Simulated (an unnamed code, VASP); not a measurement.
# Zr3Si2: VASP beside the unnamed code

INCAR

```
ALGO     = Fast           # electronic algorithm
EDIFF    = 1E-7           # SCF threshold, eV
ENCUT    = 520            # plane-wave cutoff, eV
GGA      = PS             # functional
ISIF     = 2              # what is computed and relaxed
ISMEAR   = 0              # smearing method
LASPH    = T              # aspherical terms in the spheres
LCHARG   = T              # write CHGCAR
LELF     = T              # ELF
LREAL    = F              # projectors in reciprocal space
LVHAR    = T            
LWAVE    = F              # write WAVECAR
NBANDS   = 55             # bands
NELM     = 100            # most SCF steps
PREC     = Accurate       # precision mode
SIGMA    = 0.15           # smearing width, eV
```

The input KPOINTS:

```
k-points
0
Gamma
  6 6 12
```

Contents of POSCAR:

```
Zr3Si2
1.0
    7.0655778271      0.0000000000      0.0000000000
    0.0000000000      7.0655778271      0.0000000000
    0.0000000000      0.0000000000      3.3529314712
Zr Si
6 4
Direct
    0.1744786434      0.6744786434      0.5000000000
    0.8255213566      0.3255213566      0.5000000000
    0.3255213566      0.1744786434      0.5000000000
    0.6744786434      0.8255213566      0.5000000000
    0.0000000000      0.0000000000      0.0000000000
    0.5000000000      0.5000000000      0.0000000000
    0.6223900186      0.1223900186      0.0000000000
    0.3776099814      0.8776099814      0.0000000000
    0.8776099814      0.6223900186      0.0000000000
    0.1223900186      0.3776099814      0.0000000000
```

Input for the unnamed code:

```yaml
crystal:
  lattice:
    - [7.0655778271, 0.0, 0.0]
    - [0.0, 7.0655778271, 0.0]
    - [0.0, 0.0, 3.3529314712]
  atoms:
    - { symbol: Zr, position: [0.1744786434, 0.6744786434, 0.5] }
    - { symbol: Zr, position: [0.8255213566, 0.3255213566, 0.5] }
    - { symbol: Zr, position: [0.3255213566, 0.1744786434, 0.5] }
    - { symbol: Zr, position: [0.6744786434, 0.8255213566, 0.5] }
    - { symbol: Zr, position: [0.0, 0.0, 0.0] }
    - { symbol: Zr, position: [0.5, 0.5, 0.0] }
    - { symbol: Si, position: [0.6223900186, 0.1223900186, 0.0] }
    - { symbol: Si, position: [0.3776099814, 0.8776099814, 0.0] }
    - { symbol: Si, position: [0.8776099814, 0.6223900186, 0.0] }
    - { symbol: Si, position: [0.1223900186, 0.3776099814, 0.0] }
basis:
  ecutwfc: 420
kpoints:
  mp_grid: { grid: [6, 6, 12] }
hamiltonian:
  xc: pbesol
scf:
  occupations: { method: gaussian, width: 0.15 }
output:
  forces: true
  stress: true
  eigenvalues: true
```

Change from the starting cell: strain +0.000 along x and y, -0.080 along z, atoms carried along.

Alike in both runs: task single point; functional PBEsol; k mesh 6 × 6 × 12; occupations gaussian, width 0.15 eV; no spin polarisation.

```csv
,VASP,unnamed code
version,VASP 6.6.1,unnamed code
potentials or method,"VASP PAW PBE potentials, release 64 (Zr_sv, Si)","scalar-relativistic, plane waves, PAW"
plane-wave cutoff (eV),520,420
valence electrons in the cell,88,88
```

The unnamed code gave:

| Item | Value |
| --- | --- |
| gap on the k mesh at the Fermi level (eV) | none |
| pressure (GPa) | 13.2 |
| traceless stress, the component that is largest in VASP (GPa) | 7.71 |
| rms of the force components (eV/Å) | 0.059 |

Question: What did VASP give for the same quantities?

Answer: gap on the k mesh at the Fermi level (eV): none; pressure (GPa): 13.4; traceless stress, the component that is largest in VASP (GPa): 7.70; rms of the force components (eV/Å): 0.061.

VASP's potentials were made for PBE, not for PBEsol. Atom by atom the forces differ by 0.002 eV/Å (rms over components). A gap of «none» marks a metal or a gap that the smearing closes. With one functional, cell and mesh, what is left measures potentials, basis and numerics.

How long it took:

|  | VASP | unnamed code |
| --- | --- | --- |
| wall time | not given | 22 s |
| run on | 1 core | 2 threads |
| processor | Intel Xeon Platinum 8259CL (Skylake/Cascade Lake) | Arm Neoverse V1 |
| launch command | `mpirun -np 1 vasp_std > vasp.out` | `dft run input.yaml --threads 2 --pin off --max-ram 5120MiB --backend cpu --events-out ev --progress --plain --runs-dir out` |

Each time is that of a single run on a host shared with other jobs, which can slow it. A time includes anything else that the run computed. The unnamed code was a development build.
